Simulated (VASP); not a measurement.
Input of a VASP 6.6.1 run:

Contents of INCAR:

```
PREC = Accurate
ENCUT = 600
EDIFF = 1E-6
ISMEAR = -1
SIGMA = 0.1
LREAL = False
LASPH = True
NELM = 120
ALGO = Normal
ISIF = 2
LWAVE = False
LCHARG = False
NBANDS = 51
GGA_COMPAT = False
```

KPOINTS

```
Automatic mesh
0
Gamma
  2 2 2
  0.5 0.5 0.5
```

File POSCAR:

```
Cs2RbScF6
1.0
    0.0000000000      4.5575794514      4.5575794514
    4.5575794514      0.0000000000      4.5575794514
    4.5575794514      4.5575794514      0.0000000000
Cs Rb Sc F
2 1 1 6
Direct
    0.7502535656      0.7502535656      0.7502535656
    0.2497464344      0.2497464344      0.2497464344
    0.5000000000      0.5000000000      0.5000000000
    0.0000000000      0.0000000000      0.0000000000
    0.7821612293      0.2179691687      0.2179691687
    0.2179691687      0.2179691687      0.7821612293
    0.2178387707      0.7820308313      0.7820308313
    0.2179691687      0.7821612293      0.2179691687
    0.7820308313      0.2178387707      0.7820308313
    0.7820308313      0.7820308313      0.2178387707
```

Potentials or basis: VASP PAW LDA potentials, release 64 (Cs_sv, Rb_sv, Sc_sv, F).

Launch:

```bash
$ cat potpaw_LDA.64/Cs_sv/POTCAR potpaw_LDA.64/Rb_sv/POTCAR potpaw_LDA.64/Sc_sv/POTCAR potpaw_LDA.64/F/POTCAR > POTCAR
$ mpirun -np 1 vasp_std > vasp.out
```

Question: What does it give for the largest force?

Answer: 0.095 eV/Å.

Question: Predict the band gap on the k mesh.

Answer: 7.51 eV (least direct gap 7.53 eV).

Question: Predict the pressure.

Answer: 0.3 GPa.

Forces on the atoms (eV/Å):
```
Cs  -0.003 -0.003 -0.003
Cs   0.003  0.003  0.003
Rb   0.000  0.000  0.000
Sc   0.000  0.000  0.000
F    0.095 -0.001 -0.001
F   -0.001 -0.001  0.095
F   -0.095  0.001  0.001
F   -0.001  0.095 -0.001
F    0.001 -0.095  0.001
F    0.001  0.001 -0.095
```

Caveat: the k points lie up to 0.60 Å⁻¹ apart; spin-orbit coupling is left out, which moves the levels of the heavy elements; a shifted mesh leaves out Γ, where band edges can lie. A k mesh can miss the band edges.

Run time: the LDA single point behind this (10 atoms in its input) took 1.7 min of wall time on one MPI rank of Intel Xeon 8481C. The host was shared with other jobs, which can slow a run.
